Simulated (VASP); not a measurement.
# Nb (P1) in VASP: single point with r2SCAN+D3(BJ)

Aim: the single point of Nb with r2SCAN+D3(BJ).

Program: VASP 6.6.1. These are calculated values, not measurements. Logs are shortened: lines on timing, memory, paths and dates and some standing lists are left out, and cuts for length are marked.

## Step 1: The cell of the first run

The typed cell holds 16 atoms: a = 6.915 Å, b = 6.915 Å, c = 6.915 Å, α = 90.00°, β = 90.00°, γ = 90.00°.

## Step 2: Single point, r2SCAN+D3(BJ)

POSCAR reads:

```
Nb
1.0
    6.9147510000      0.0000000000      0.0000000000
    0.0000000000      6.9147510000      0.0000000000
    0.0000000000      0.0000000000      6.9147510000
Nb
16
Direct
   -0.0442532204      0.0165154175      0.0443399914
    0.5089264964     -0.0422864106     -0.0326403655
   -0.0013738745      0.4588596176     -0.0022849702
    0.0105282171     -0.0243103475      0.4886654632
    0.2278751614      0.2272099169      0.2400231042
    0.5181820719      0.4773996923     -0.0427491894
    0.4985862832      0.0021692755      0.5053110372
    0.7123033064      0.2657217881      0.1893054428
   -0.0024585122      0.4672185593      0.5377923225
    0.1952637195      0.7334465117      0.2921869493
    0.2809934877      0.2658953301      0.7118405276
    0.5591379935      0.5460644931      0.4820564038
    0.7481541996      0.7608083068      0.2867926842
    0.7492677611      0.2471238661      0.7342419127
    0.2618460159      0.7450738284      0.7349650045
    0.7661881100      0.7788132935      0.7543583276
```

INCAR.step1 reads:

```
  ALGO = Normal
  EDIFF = 1E-4
  ENCUT = 520
  GGA = PE
  ISMEAR = -1
  LASPH = T
  LCHARG = F
  LREAL = Auto
  LWAVE = T
  NBANDS = 118
  NELM = 80
  PREC = Accurate
  SIGMA = 0.17
```

INCAR.step2 reads:

```
  ALGO = Normal
  EDIFF = 1E-7
  ENCUT = 520
  ISIF = 2
  ISMEAR = -1
  ISTART = 1
  IVDW = 12
  LASPH = T
  LCHARG = F
  LMIXTAU = T
  LREAL = Auto
  LWAVE = F
  METAGGA = R2SCAN
  NBANDS = 118
  NELM = 80
  PREC = Accurate
  SIGMA = 0.17
  VDW_A1 = 0.49484001
  VDW_A2 = 5.73083694
  VDW_S6 = 1.0
  VDW_S8 = 0.78981345
```

KPOINTS reads:

```
k-points
0
Gamma
  2 2 2
```

Potentials or basis: VASP PAW PBE potentials, release 64 (Nb_sv).

Run with:

```console
$ cat potpaw_PBE.64/Nb_sv/POTCAR > POTCAR
$ cp INCAR.step1 INCAR
$ mpirun -np 1 vasp_std > vasp.out
$ cp INCAR.step2 INCAR
$ mpirun -np 1 vasp_std > vasp.out
```

OUTCAR:

```text
EDIFF = 1E-7
   ENCUT = 520
   ISIF = 2
   ISMEAR = -1
   ISTART = 1
   IVDW = 12
   LASPH = T
   LREAL = Auto
   METAGGA = R2SCAN
   NELM = 80
   PREC = Accurate
 IVDW          = 12

 ion  position               nearest neighbor table
   1  0.956  0.017  0.044-   8 2.61   5 2.74  13 2.83  16 2.91  14 3.03
   2  0.509  0.958  0.967-  16 2.62  15 2.77   8 2.98
   3  0.999  0.459  0.998-   8 2.73   5 2.81  14 2.90
   4  0.011  0.976  0.489-  10 2.51  13 2.73  16 2.84   5 2.87  15 2.91
   5  0.228  0.227  0.240-   1 2.74   3 2.81   4 2.87
   6  0.518  0.477  0.957-   8 2.55  14 2.73  11 2.78  15 2.99  16 3.04
   7  0.499  0.002  0.505-  11 2.76  13 2.84  15 2.89  14 2.89  16 2.96
   8  0.712  0.266  0.189-   6 2.55   1 2.61   3 2.73   2 2.98  12 3.00
   9  0.998  0.467  0.538-  14 2.67  11 2.69  10 2.85  15 2.98
  10  0.195  0.733  0.292-   4 2.51   9 2.85
  11  0.281  0.266  0.712-   9 2.69   7 2.76   6 2.78
  12  0.559  0.546  0.482-  13 2.40  16 2.86   8 3.00  14 3.01  15 3.03
  13  0.748  0.761  0.287-  12 2.40   4 2.73   1 2.83   7 2.84
  14  0.749  0.247  0.734-   9 2.67   6 2.73   7 2.89   3 2.90  12 3.01   1 3.03
  15  0.262  0.745  0.735-   2 2.77   7 2.89   4 2.91   9 2.98   6 2.99  12 3.03
  16  0.766  0.779  0.754-   2 2.62   4 2.84  12 2.86   1 2.91   7 2.96   6 3.04

  LATTYP: Found a simple cubic cell.
 ALAT       =     6.9147510000

  Lattice vectors:

 A1 = (   6.9147510000,   0.0000000000,   0.0000000000)
 A2 = (   0.0000000000,   6.9147510000,   0.0000000000)
 A3 = (   0.0000000000,   0.0000000000,   6.9147510000)

Analysis of symmetry for initial positions (statically):
=====================================================================
 Subroutine PRICEL returns:
 Original cell was already a primitive cell.

 Routine SETGRP: Setting up the symmetry group for a
 simple cubic supercell.

 Subroutine GETGRP returns: Found  1 space group operations
 (whereof  1 operations were pure point group operations)
 out of a pool of 48 trial point group operations.

The static configuration has the point symmetry C_1 .

Analysis of symmetry for dynamics (positions and initial velocities):
=====================================================================
 Subroutine PRICEL returns:
 Original cell was already a primitive cell.

 Routine SETGRP: Setting up the symmetry group for a
 simple cubic supercell.

 Subroutine GETGRP returns: Found  1 space group operations
 (whereof  1 operations were pure point group operations)
 out of a pool of 48 trial point group operations.

The dynamic configuration has the point symmetry C_1 .

 Subroutine INISYM returns: Found  1 space group operations
 (whereof  1 operations are pure point group operations),
 and found     1 'primitive' translations

----------------------------------------------------------------------------------------

                                     Primitive cell

  volume of cell :     330.6204

  direct lattice vectors                    reciprocal lattice vectors
     6.914751000  0.000000000  0.000000000     0.144618367  0.000000000  0.000000000
     0.000000000  6.914751000  0.000000000     0.000000000  0.144618367  0.000000000
     0.000000000  0.000000000  6.914751000     0.000000000  0.000000000  0.144618367

  length of vectors
     6.914751000  6.914751000  6.914751000     0.144618367  0.144618367  0.144618367

  position of ions in fractional coordinates (direct lattice)
     0.955746780  0.016515418  0.044339991
     0.508926496  0.957713589  0.967359634
     0.998626126  0.458859618  0.997715030
     0.010528217  0.975689653  0.488665463
     0.227875161  0.227209917  0.240023104
     0.518182072  0.477399692  0.957250811
[... 8 lines left out ...]
     0.261846016  0.745073828  0.734965004
     0.766188110  0.778813294  0.754358328

  ion indices of the primitive-cell ions
   primitive index   ion index
                 1           1
                 2           2
                 3           3
                 4           4
                 5           5
                 6           6
[... 8 lines left out ...]
                15          15
                16          16

----------------------------------------------------------------------------------------

 KPOINTS: k-points

Automatic generation of k-mesh.
 Grid dimensions read from file:
 generate k-points for:    2    2    2

 Generating k-lattice:

  Cartesian coordinates                     Fractional coordinates (reciprocal lattice)
     0.072309184  0.000000000  0.000000000     0.500000000  0.000000000  0.000000000
     0.000000000  0.072309184  0.000000000     0.000000000  0.500000000  0.000000000
     0.000000000  0.000000000  0.072309184     0.000000000  0.000000000  0.500000000

  Length of vectors
     0.072309184  0.072309184  0.072309184

  Shift w.r.t. Gamma in fractional coordinates (k-lattice)
     0.000000000  0.000000000  0.000000000

 Subroutine IBZKPT returns following result:
 ===========================================

 Found      8 irreducible k-points:

 Following reciprocal coordinates:
            Coordinates               Weight
  0.000000  0.000000  0.000000      1.000000
  0.500000  0.000000  0.000000      1.000000
  0.000000  0.500000  0.000000      1.000000
  0.000000  0.000000  0.500000      1.000000
  0.500000  0.500000  0.000000      1.000000
  0.000000  0.500000  0.500000      1.000000
  0.500000  0.000000  0.500000      1.000000
  0.500000  0.500000  0.500000      1.000000
   k-points           NKPTS =      8   k-points in BZ     NKDIM =      8   number of bands    NBANDS=    118
   number of dos      NEDOS =    301   number of ions     NIONS =     16
   total plane-waves  NPLWV = 157464
   dimension x,y,z NGX =    54 NGY =   54 NGZ =   54
   dimension x,y,z NGXF=   108 NGYF=  108 NGZF=  108
   ions per type =              16
   NGX,Y,Z   is equivalent  to a cutoff of  12.98, 12.98, 12.98 a.u.
   NGXF,Y,Z  is equivalent  to a cutoff of  25.97, 25.97, 25.97 a.u.
 SYSTEM =  unknown system
   PREC   = accura    normal or accurate (medium, high low for compatibility)
   ISTART =      1    job   : 0-new  1-cont  2-samecut
   ICHARG =      0    charge: 1-file 2-atom 10-const
   ISPIN  =      1    spin polarized calculation?
   LNONCOLLINEAR =      F non collinear calculations
   LSORBIT =      F    spin-orbit coupling
   LASPH  =      T    aspherical Exc in radial PAW
   ENCUT  =  520.0 eV  38.22 Ry    6.18 a.u.  12.86 12.86 12.86*2*pi/ulx,y,z
   NELM   =     80;   NELMIN=  2; NELMDL=  0     # of ELM steps
   EDIFF  = 0.1E-06   stopping-criterion for ELM
   LREAL  =      T    real-space projection
   EDIFFG = 0.1E-05   stopping-criterion for IOM
   NSW    =      0    number of steps for IOM
   IBRION =     -1    ionic relax: 0-MD 1-quasi-New 2-CG
   NFREE  =      0    steps in history (QN), initial steepest desc. (CG)
   ISIF   =      2    stress and relaxation
   ISYM   =      2    0-nonsym 1-usesym 2-fastsym
   POTIM  = 0.5000    time-step for ionic-motion
   TEBEG  =    0.0;   TEEND  =   0.0 temperature during run
   PSTRESS=    0.0 pullay stress
   NELECT =     208.0000    total number of electrons
   NUPDOWN=      -1.0000    fix difference up-down
   EMIN   =  10.00;   EMAX   =-10.00  energy-range for DOS
   EFERMI =   0.00;   METHOD = LEGACY
   ISMEAR =    -1;   SIGMA  =   0.17  broadening in eV -4-tet -1-fermi 0-gaus
   EFERMI_NEDOS =   21; number of points for ismear=-14 and -15
   IALGO  =     38    algorithm
   IMIX   =      4    mixing-type and parameters
     AMIX     =   0.40;   BMIX     =  1.00
     AMIX_MAG =   1.60;   BMIX_MAG =  1.00
  volume/ion in A,a.u.               =      20.66       139.45
  Fermi-wavevector in a.u.,A,eV,Ry     =   1.402769  2.650848 26.773000  1.967760
  Thomas-Fermi vector in A             =   2.525497
   LORBIT       =      0    0 simple, 1 ext, 2 COOP (PROOUT), +10 PAW based schemes
   METAGGA = R2SCAN    functional components
   LHFCALC =     F    Hartree Fock is set to
   AEXX    =    0.0000 exact exchange contribution
   IVDW    =    12    specifies the selected vdW correction
   LEPSILON=     F    determine dielectric tensor
   LRPA    =     F    only Hartree local field effects (RPA)
 non-spin polarized calculation
  energy-cutoff  :      520.00
  volume of cell :      330.62
 maximum number of plane-waves:      9008
 NGX is ok and might be reduce to    54

 number of electron     208.0000004 magnetization

 Free energy of the ion-electron system (eV)
  ---------------------------------------------------
  ext. energy  EPLUGINS =         0.00000000
  ---------------------------------------------------
  free energy    TOTEN  =      -391.88545038 eV

  energy without entropy =     -390.05991434  energy(sigma->0) =     -390.97268236

 E-fermi :   9.4975     XC(G=0): -12.7525

 val. band max:        9.4902701928   @ k =   0.0000   0.5000   0.5000
 cond. band min:       9.5069645955   @ k =   0.5000   0.0000   0.0000
 fundamental gap:      0.0166944027
 Fermi energy:         9.4975123791

 k-point     1 :       0.0000    0.0000    0.0000
  band No.  band energies     occupation
      1     -47.0955      2.00000
      2     -47.0260      2.00000
      3     -47.0042      2.00000
      4     -46.9839      2.00000
      5     -46.9601      2.00000
      6     -46.9389      2.00000
[... 108 lines left out ...]
    115      11.0930      0.00017
    116      11.1379      0.00013

 k-point     2 :       0.5000    0.0000    0.0000
  band No.  band energies     occupation
      1     -47.0738      2.00000
      2     -47.0358      2.00000
      3     -47.0163      2.00000
      4     -46.9813      2.00000
      5     -46.9630      2.00000
      6     -46.9417      2.00000
[... 108 lines left out ...]
    115      10.9988      0.00029
    116      11.1250      0.00014

 k-point     3 :       0.0000    0.5000    0.0000
  band No.  band energies     occupation
      1     -47.0708      2.00000
      2     -47.0485      2.00000
      3     -47.0003      2.00000
      4     -46.9963      2.00000
      5     -46.9587      2.00000
      6     -46.9358      2.00000
[... 108 lines left out ...]
    115      11.0825      0.00018
    116      11.1742      0.00010

 k-point     4 :       0.0000    0.0000    0.5000
  band No.  band energies     occupation
      1     -47.0763      2.00000
      2     -47.0470      2.00000
      3     -47.0054      2.00000
      4     -46.9832      2.00000
      5     -46.9623      2.00000
      6     -46.9359      2.00000
[... 108 lines left out ...]
    115      10.9363      0.00042
    116      11.1133      0.00015

 k-point     5 :       0.5000    0.5000    0.0000
  band No.  band energies     occupation
      1     -47.0595      2.00000
      2     -47.0337      2.00000
      3     -47.0134      2.00000
      4     -47.0019      2.00000
      5     -46.9658      2.00000
      6     -46.9366      2.00000
[... 108 lines left out ...]
    115      10.7096      0.00160
    116      10.9848      0.00032

 k-point     6 :       0.0000    0.5000    0.5000
  band No.  band energies     occupation
      1     -47.0657      2.00000
      2     -47.0334      2.00000
      3     -47.0150      2.00000
      4     -47.0031      2.00000
      5     -46.9630      2.00000
      6     -46.9321      2.00000
[... 108 lines left out ...]
    115      10.8091      0.00089
    116      10.9344      0.00043

 k-point     7 :       0.5000    0.0000    0.5000
  band No.  band energies     occupation
      1     -47.0676      2.00000
      2     -47.0300      2.00000
      3     -47.0145      2.00000
      4     -46.9862      2.00000
      5     -46.9725      2.00000
      6     -46.9430      2.00000
[... 108 lines left out ...]
    115      10.9102      0.00049
    116      10.9686      0.00035

 k-point     8 :       0.5000    0.5000    0.5000
  band No.  band energies     occupation
      1     -47.0580      2.00000
      2     -47.0246      2.00000
      3     -47.0142      2.00000
      4     -47.0032      2.00000
      5     -46.9680      2.00000
      6     -46.9399      2.00000
[... 108 lines left out ...]
    115      11.3654      0.00003
    116      11.4087      0.00003
 [bands above 116 left out]

------------------------ aborting loop because EDIFF is reached ----------------------------------------

 Edisp (eV)   -4.84448

 E8    (eV) :    -1.8989

  FORCE on cell =-STRESS in cart. coord.  units (eV):
  Direction    XX          YY          ZZ          XY          YZ          ZX
  --------------------------------------------------------------------------------------
  -------------------------------------------------------------------------------------
  Total     -25.98933   -28.26967   -27.50188    -0.29152    -0.14601     0.08697
  in kB    -125.94358  -136.99403  -133.27337    -1.41268    -0.70757     0.42144
  external pressure =     -132.07 kB  Pullay stress =        0.00 kB

 VOLUME and BASIS-vectors are now :
 -----------------------------------------------------------------------------
  energy-cutoff  :      520.00
  volume of cell :      330.62
      direct lattice vectors                 reciprocal lattice vectors
     6.914751000  0.000000000  0.000000000     0.144618367  0.000000000  0.000000000
     0.000000000  6.914751000  0.000000000     0.000000000  0.144618367  0.000000000
     0.000000000  0.000000000  6.914751000     0.000000000  0.000000000  0.144618367

 POSITION                                       TOTAL-FORCE (eV/Angst)
 -----------------------------------------------------------------------------------
      6.60875      0.11420      0.30660         1.163198     -1.060170     -1.545029
      3.51910      6.62235      6.68905        -1.090627      1.696715      0.830967
      6.90525      3.17290      6.89895         0.337218      1.104233     -0.069757
      0.07280      6.74665      3.37900        -0.509510      1.925966      1.437631
      1.57570      1.57110      1.65970         0.875163      0.247370     -0.162709
      3.58310      3.30110      6.61915        -1.289313      1.559372      0.598782
[... 8 lines left out ...]
      1.81060      5.15200      5.08210         0.053964     -0.415852      0.754065
      5.29800      5.38530      5.21620         0.127479     -1.473567      0.080669
 -----------------------------------------------------------------------------------
    total drift:                                0.000650     -0.000246      0.000826

  FREE ENERGIE OF THE ION-ELECTRON SYSTEM (eV)
  ---------------------------------------------------
  free  energy   TOTEN  =      -396.7299346596 eV

  energy  without entropy=     -394.9043986121  energy(sigma->0) =     -395.81716664
```

Wall time 76 min (1 thread of Intel Xeon 8259CL, shared host); peak memory 0.55 GiB.

What came out:

```
Free energy                : -396.7299 eV
Pressure                   : -13.2 GPa
Largest force              : 3.409 eV/Å
Band gap on the k mesh     : zero (bands 104 and 105 overlap by 0.83 eV)
Dispersion energy per atom : -0.303 eV
```

Forces in eV/Å, atoms in the order of the input:
```
Nb   1.163 -1.060 -1.545
Nb  -1.091  1.697  0.831
Nb   0.337  1.104 -0.070
Nb  -0.510  1.926  1.438
Nb   0.875  0.247 -0.163
Nb  -1.289  1.559  0.599
Nb  -0.147 -0.045 -0.757
Nb   0.722 -0.848  2.073
Nb  -0.144  1.776 -1.774
Nb   1.743 -0.677 -1.169
Nb  -0.291 -1.082  0.698
Nb  -2.468 -2.098  1.062
Nb   0.607 -0.135 -2.191
Nb   0.309 -0.474  0.133
Nb   0.054 -0.416  0.754
Nb   0.127 -1.474  0.081
```

Stress tensor (GPa, compression positive):
```
-12.59  -0.14   0.04
 -0.14 -13.70  -0.07
  0.04  -0.07 -13.33
```

Levels at points of the mesh, in eV from the Fermi level:
```csv
k point,band 101,band 102,band 103,band 104,band 105,band 106,band 107,band 108
"(0.00, 0.00, 0.00)",0.10,0.17,0.35,0.38,0.49,0.55,0.66,0.78
"(0.50, 0.00, 0.00)",-0.14,0.01,0.07,0.11,0.22,0.27,0.37,0.46
"(0.00, 0.50, 0.00)",-0.22,-0.17,-0.05,0.08,0.18,0.36,0.39,0.46
"(0.00, 0.00, 0.50)",-0.14,-0.02,0.04,0.14,0.19,0.22,0.38,0.46
"(0.50, 0.50, 0.00)",-0.31,-0.27,-0.20,-0.15,-0.11,-0.01,0.04,0.22
"(0.00, 0.50, 0.50)",-0.53,-0.37,-0.25,-0.17,-0.09,-0.01,0.08,0.20
"(0.50, 0.00, 0.50)",-0.47,-0.32,-0.28,-0.23,-0.14,0.02,0.06,0.26
"(0.50, 0.50, 0.50)",-0.75,-0.64,-0.56,-0.53,-0.45,-0.38,-0.35,-0.26
```

Caveat: the k points lie up to 0.45 Å⁻¹ apart, too coarse for converged energies and pressures of a metal; the PAW data sets were made with another functional, which shifts forces and pressure a little.
